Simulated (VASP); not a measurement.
# SnO3 (Pm-3m) in VASP: notebook

Runs on SnO3. Level: PBE. Tasks: relaxation of cell and atoms.

All numbers are computed with VASP 6.6.1; they aren't measurements. Logs are shortened: lines on timing, memory, paths and dates and some standing lists are left out, and cuts for length are marked.

## (1) The cell of the first run

It takes space group Pm-3m (No. 221, cubic). Conventional cell: a = 3.702 Å, b = 3.702 Å, c = 3.702 Å, α = 90.00°, β = 90.00°, γ = 90.00°. Within 2.5 Å of Sn (site symmetry m-3m) lie 6 O at 1.85 Å. O (site symmetry 4/mmm) has 2 Sn at 1.85 Å within 2.5 Å.

The cell was generated, and may not be a known phase.

## (2) Relaxation of cell and atoms, PBE

Contents of INCAR:

```
ALGO = Normal ; EDIFF = 1E-7
EDIFFG = -0.08 ; ENCUT = 600
GGA = PE ; GGA_COMPAT = False
IBRION = 2 ; ISIF = 3
ISMEAR = 0 ; LASPH = True
LCHARG = False ; LREAL = False
LWAVE = False ; NELM = 120
NELMIN = 4 ; NSW = 36
PREC = Accurate ; SIGMA = 0.2
```

Contents of KPOINTS:

```
k-points
0
Gamma
  5 5 5
```

Contents of POSCAR:

```
SnO3
1.0
    3.7020818700      0.0000000000      0.0000000000
    0.0000000000      3.7020818700      0.0000000000
    0.0000000000      0.0000000000      3.7020818700
Sn O
1 3
Direct
    0.0000000000      0.0000000000      0.0000000000
    0.0000000000      0.0000000000      0.5000000000
    0.0000000000      0.5000000000      0.0000000000
    0.5000000000      0.0000000000      0.0000000000
```

Potentials or basis: VASP PAW PBE potentials, release 64 (Sn_d, O).

Launch:

```bash
> cat potpaw_PBE.64/Sn_d/POTCAR potpaw_PBE.64/O/POTCAR > POTCAR
> mpirun -np 1 vasp_std > vasp.out
```

OUTCAR:

```text
EDIFF = 1E-7
   EDIFFG = -0.08
   ENCUT = 600
   GGA = PE
   IBRION = 2
   ISIF = 3
   ISMEAR = 0
   LASPH = True
   LREAL = False
   NELM = 120
   NELMIN = 4
   NSW = 36
   PREC = Accurate

 ion  position               nearest neighbor table
   1  0.000  0.000  0.000-   2 1.85   3 1.85   4 1.85   2 1.85   3 1.85   4 1.85
   2  0.000  0.000  0.500-   1 1.85   1 1.85
   3  0.000  0.500  0.000-   1 1.85   1 1.85
   4  0.500  0.000  0.000-   1 1.85   1 1.85

  LATTYP: Found a simple cubic cell.
 ALAT       =     3.7020818700

  Lattice vectors:

 A1 = (   3.7020818700,   0.0000000000,   0.0000000000)
 A2 = (   0.0000000000,   3.7020818700,   0.0000000000)
 A3 = (   0.0000000000,   0.0000000000,   3.7020818700)

Analysis of symmetry for initial positions (statically):
=====================================================================
 Subroutine PRICEL returns:
 Original cell was already a primitive cell.

 Routine SETGRP: Setting up the symmetry group for a
 simple cubic supercell.

 Subroutine GETGRP returns: Found 48 space group operations
 (whereof 48 operations were pure point group operations)
 out of a pool of 48 trial point group operations.

The static configuration has the point symmetry O_h .

Analysis of symmetry for dynamics (positions and initial velocities):
=====================================================================
 Subroutine PRICEL returns:
 Original cell was already a primitive cell.

 Routine SETGRP: Setting up the symmetry group for a
 simple cubic supercell.

 Subroutine GETGRP returns: Found 48 space group operations
 (whereof 48 operations were pure point group operations)
 out of a pool of 48 trial point group operations.

The dynamic configuration has the point symmetry O_h .

 Subroutine INISYM returns: Found 48 space group operations
 (whereof 48 operations are pure point group operations),
 and found     1 'primitive' translations

----------------------------------------------------------------------------------------

                                     Primitive cell

  volume of cell :      50.7386

  direct lattice vectors                    reciprocal lattice vectors
     3.702081870  0.000000000  0.000000000     0.270118283  0.000000000  0.000000000
     0.000000000  3.702081870  0.000000000     0.000000000  0.270118283  0.000000000
     0.000000000  0.000000000  3.702081870     0.000000000  0.000000000  0.270118283

  length of vectors
     3.702081870  3.702081870  3.702081870     0.270118283  0.270118283  0.270118283

  position of ions in fractional coordinates (direct lattice)
     0.000000000  0.000000000  0.000000000
     0.000000000  0.000000000  0.500000000
     0.000000000  0.500000000  0.000000000
     0.500000000  0.000000000  0.000000000

  ion indices of the primitive-cell ions
[... 51 lines left out ...]
   NGXF,Y,Z  is equivalent  to a cutoff of  26.94, 26.94, 26.94 a.u.
 SYSTEM =  unknown system
   PREC   = accura    normal or accurate (medium, high low for compatibility)
   ISTART =      0    job   : 0-new  1-cont  2-samecut
   ICHARG =      2    charge: 1-file 2-atom 10-const
   ISPIN  =      1    spin polarized calculation?
   LNONCOLLINEAR =      F non collinear calculations
   LSORBIT =      F    spin-orbit coupling
   LASPH  =      T    aspherical Exc in radial PAW
   ENCUT  =  600.0 eV  44.10 Ry    6.64 a.u.   7.39  7.39  7.39*2*pi/ulx,y,z
   NELM   =    120;   NELMIN=  4; NELMDL= -5     # of ELM steps
   EDIFF  = 0.1E-06   stopping-criterion for ELM
   LREAL  =      F    real-space projection
   EDIFFG = -.8E-01   stopping-criterion for IOM
   NSW    =     36    number of steps for IOM
   IBRION =      2    ionic relax: 0-MD 1-quasi-New 2-CG
   NFREE  =      1    steps in history (QN), initial steepest desc. (CG)
   ISIF   =      3    stress and relaxation
   ISYM   =      2    0-nonsym 1-usesym 2-fastsym
   POTIM  = 0.5000    time-step for ionic-motion
   TEBEG  =    0.0;   TEEND  =   0.0 temperature during run
   PSTRESS=    0.0 pullay stress
   NELECT =      32.0000    total number of electrons
   NUPDOWN=      -1.0000    fix difference up-down
   EMIN   =  10.00;   EMAX   =-10.00  energy-range for DOS
   EFERMI =   0.00;   METHOD = LEGACY
   ISMEAR =     0;   SIGMA  =   0.20  broadening in eV -4-tet -1-fermi 0-gaus
   EFERMI_NEDOS =   21; number of points for ismear=-14 and -15
   IALGO  =     38    algorithm
   IMIX   =      4    mixing-type and parameters
     AMIX     =   0.40;   BMIX     =  1.00
     AMIX_MAG =   1.60;   BMIX_MAG =  1.00
  volume/ion in A,a.u.               =      12.68        85.60
  Fermi-wavevector in a.u.,A,eV,Ry     =   1.403930  2.653043 26.817350  1.971020
  Thomas-Fermi vector in A             =   2.526543
   LORBIT       =      0    0 simple, 1 ext, 2 COOP (PROOUT), +10 PAW based schemes
   GGA     = PE    functional components
   LHFCALC =     F    Hartree Fock is set to
   AEXX    =    0.0000 exact exchange contribution
   IVDW    =     0    specifies the selected vdW correction
   LEPSILON=     F    determine dielectric tensor
   LRPA    =     F    only Hartree local field effects (RPA)
 conjugate gradient relaxation of ions
 non-spin polarized calculation
 Gauss-broadening in eV      SIGMA  =   0.20
  energy-cutoff  :      600.00
  volume of cell :       50.74
 maximum number of plane-waves:      1743
 NGX is ok and might be reduce to    30
   NGX = 15   NGY = 15   NGZ = 15

--------------------------------------- Ionic step        1  -------------------------------------------

 number of electron      31.9999973 magnetization

 Free energy of the ion-electron system (eV)
  ---------------------------------------------------
  ext. energy  EPLUGINS =         0.00000000
  ---------------------------------------------------
  free energy    TOTEN  =       -17.65855993 eV

  energy without entropy =      -17.54965974  energy(sigma->0) =      -17.60410984

 E-fermi :   2.4057     XC(G=0):  -9.9904

 val. band max:        2.3323338626   @ k =   0.4000   0.2000   0.0000
 cond. band min:       2.4274691101   @ k =   0.4000   0.2000   0.2000
 fundamental gap:      0.0951352475
 Fermi energy:         2.4057293752

 k-point     1 :       0.0000    0.0000    0.0000
  band No.  band energies     occupation
      1     -18.4625      2.00000
      2     -18.4625      2.00000
      3     -16.8592      2.00000
      4     -15.9657      2.00000
      5     -15.9657      2.00000
      6     -15.9657      2.00000
[... 332 lines left out ...]
--------------------------------------- Ionic step        4  -------------------------------------------

 number of electron      31.9999974 magnetization

 Free energy of the ion-electron system (eV)
  ---------------------------------------------------
  ext. energy  EPLUGINS =         0.00000000
  ---------------------------------------------------
  free energy    TOTEN  =       -20.18341110 eV

  energy without entropy =      -20.04499489  energy(sigma->0) =      -20.11420299

 E-fermi :  -0.0938     XC(G=0):  -8.6237

 val. band max:       -0.1134953324   @ k =   0.4000   0.4000   0.2000
 cond. band min:      -0.0937284922   @ k =   0.4000   0.2000   0.0000
 fundamental gap:      0.0197668401
 Fermi energy:        -0.0937630083

 k-point     1 :       0.0000    0.0000    0.0000
  band No.  band energies     occupation
      1     -20.2255      2.00000
      2     -20.2255      2.00000
      3     -19.2495      2.00000
      4     -19.2495      2.00000
      5     -19.2495      2.00000
      6     -17.5994      2.00000
[... 250 lines left out ...]
  FREE ENERGIE OF THE ION-ELECTRON SYSTEM (eV)
  ---------------------------------------------------
  free  energy   TOTEN  =       -20.1834111026 eV

  energy  without entropy=      -20.0449948871  energy(sigma->0) =      -20.11420299

 reached required accuracy - stopping structural energy minimisation
```

OSZICAR:

```text
N       E                     dE             d eps       ncg     rms          rms(c)
DAV:   1     0.400762192035E+03    0.40076E+03   -0.17834E+04   416   0.246E+03
DAV:   2     0.189901659685E+02   -0.38177E+03   -0.36612E+03   508   0.631E+02
DAV:   3    -0.188046858584E+02   -0.37795E+02   -0.36245E+02   460   0.176E+02
[... 48 lines left out ...]
DAV:   6    -0.201834136669E+02    0.13752E-05   -0.18115E-05   512   0.472E-02    0.913E-03
DAV:   7    -0.201834116725E+02    0.19944E-05   -0.37571E-06   552   0.323E-02    0.161E-03
DAV:   8    -0.201834112442E+02    0.42833E-06   -0.47928E-07   448   0.618E-03    0.657E-04
DAV:   9    -0.201834111217E+02    0.12248E-06   -0.22064E-08   256   0.300E-03    0.466E-04
DAV:  10    -0.201834111026E+02    0.19052E-07   -0.12448E-08   236   0.167E-03
   4 F= -.20183411E+02 E0= -.20114203E+02  d E =-.252485E+01
```

CONTCAR:

```text
SnO3
   1.00000000000000
     4.0851679128219560   -0.0000000000000000   -0.0000000000000000
    -0.0000000000000000    4.0851679128219560   -0.0000000000000000
     0.0000000000000000    0.0000000000000000    4.0851679128219560
  Sn              O
     1     3
Direct
     0.0000000000000000    0.0000000000000000    0.0000000000000000
     0.0000000000000000    0.0000000000000000    0.5000000000000000
     0.0000000000000000    0.5000000000000000    0.0000000000000000
     0.5000000000000000    0.0000000000000000    0.0000000000000000

  0.00000000E+00  0.00000000E+00  0.00000000E+00
  0.00000000E+00  0.00000000E+00  0.00000000E+00
  0.00000000E+00  0.00000000E+00  0.00000000E+00
  0.00000000E+00  0.00000000E+00  0.00000000E+00
```

Wall time 62 s (1 thread of Intel Xeon 8481C, shared host); peak memory 0.17 GiB.

Results:

```
Free energy                           : -20.1834 eV
Relaxed volume                        : 17.04 Å³/atom
Relaxed cell                          : a = 4.085 Å, b = 4.085 Å, c = 4.085 Å, α = 90.00°, β = 90.00°, γ = 90.00°
Space group after relaxing (to 0.1 Å) : Pm-3m (No. 221)
Energy gained by relaxing             : 631.2 meV/atom
Ionic steps                           : 4
Pressure after relaxing               : -0.5 GPa
Band gap on the k mesh                : zero (bands 16 and 17 overlap by 0.70 eV)
```

Step by step:
| step | energy change (eV) | largest force (eV/Å) | pressure (GPa) | volume (Å³) |
| --- | --- | --- | --- | --- |
| 1 | 0.0000 | 0.0000 | 58.07 | 50.74 |
| 2 | -0.6602 | 0.0000 | -18.76 | 92.54 |
| 3 | -2.5189 | 0.0000 | -1.82 | 69.00 |
| 4 | -2.5249 | 0.0000 | -0.49 | 68.18 |

Final structure:
```cif
data_structure
_symmetry_space_group_name_H-M 'P 1'
_symmetry_Int_Tables_number 1
_cell_length_a 4.0852
_cell_length_b 4.0852
_cell_length_c 4.0852
_cell_angle_alpha 90.000
_cell_angle_beta 90.000
_cell_angle_gamma 90.000
_cell_volume 68.18
loop_
_atom_site_label
_atom_site_type_symbol
_atom_site_fract_x
_atom_site_fract_y
_atom_site_fract_z
_atom_site_occupancy
Sn1 Sn 0.00000 0.00000 0.00000 1
O1 O 0.00000 0.00000 0.50000 1
O2 O 0.00000 0.50000 0.00000 1
O3 O 0.50000 0.00000 0.00000 1
```

Caveat: the volume moved by over 15 % at a fixed basis, so the end points are rough; semilocal functionals underestimate gaps, and a narrow one can read as zero; spin-orbit coupling is left out, which moves the levels of the heavy elements.

## (3) Relaxation of cell and atoms, PBE

This run uses another cell than the first one, of 13.18 Å³/atom.

Contents of INCAR:

```
ALGO = Normal
EDIFF = 1E-7
EDIFFG = -0.08
ENCUT = 600
GGA = PE
GGA_COMPAT = F
IBRION = 2
ISIF = 3
ISMEAR = 0
LASPH = T
LCHARG = F
LREAL = F
LWAVE = F
NELM = 120
NELMIN = 4
NSW = 36
PREC = Accurate
SIGMA = 0.2
```

KPOINTS is that of step 2.

Contents of POSCAR:

```
SnO3
1.0
    3.7500000000      0.0000000000      0.0000000000
    0.0000000000      3.7500000000      0.0000000000
    0.0000000000      0.0000000000      3.7500000000
Sn O
1 3
Direct
    0.0000000000      0.0000000000      0.0000000000
    0.5000000000      0.0000000000      0.0000000000
    0.0000000000      0.5000000000      0.0000000000
    0.0000000000      0.0000000000      0.5000000000
```

Potentials or basis: VASP PAW PBE potentials, release 64 (Sn_d, O).

Launch:

```bash
> cat potpaw_PBE.64/Sn_d/POTCAR potpaw_PBE.64/O/POTCAR > POTCAR
> mpirun -np 1 vasp_std > vasp.out
```

Run time: 44 s. Hardware: 1 thread of Intel Xeon 8481C, shared host; peak memory 0.18 GiB.

It converged, with:

- Free energy: -20.1879 eV
- Relaxed volume: 17.03 Å³/atom
- Relaxed cell: a = 4.084 Å, b = 4.084 Å, c = 4.084 Å, α = 90.00°, β = 90.00°, γ = 90.00°
- Space group after relaxing (to 0.1 Å): Pm-3m (No. 221)
- Energy gained by relaxing: 467.0 meV/atom
- Ionic steps: 4
- Pressure after relaxing: -0.3 GPa
- Band gap on the k mesh: zero (bands 16 and 17 overlap by 0.70 eV)

Step by step:
```tsv
step	energy change (eV)	largest force (eV/Å)	pressure (GPa)	volume (Å³)
1	0.0000	0.0000	47.58	52.73
2	-0.4944	0.0000	-16.79	88.61
3	-1.8649	0.0000	-1.28	68.73
4	-1.8679	0.0000	-0.33	68.14
```

Final structure:
```
CELL_PARAMETERS angstrom
4.08443 0.00000 0.00000
0.00000 4.08443 0.00000
0.00000 0.00000 4.08443
ATOMIC_POSITIONS crystal
Sn 0.00000 0.00000 0.00000
O 0.50000 0.00000 0.00000
O 0.00000 0.50000 0.00000
O 0.00000 0.00000 0.50000
```

Levels at points of the mesh, in eV from the Fermi level:
```csv
k point,band 15,band 16,band 17,band 18,band 19,band 20
"(0.00, 0.00, 0.00)",-0.33,-0.33,-0.33,1.97,8.13,13.93
```

Caveat: the volume moved by over 15 % at a fixed basis, so the end points are rough; semilocal functionals underestimate gaps, and a narrow one can read as zero; spin-orbit coupling is left out, which moves the levels of the heavy elements.

The gap in the log of VASP goes by the Fermi energy; the results here count the filled bands.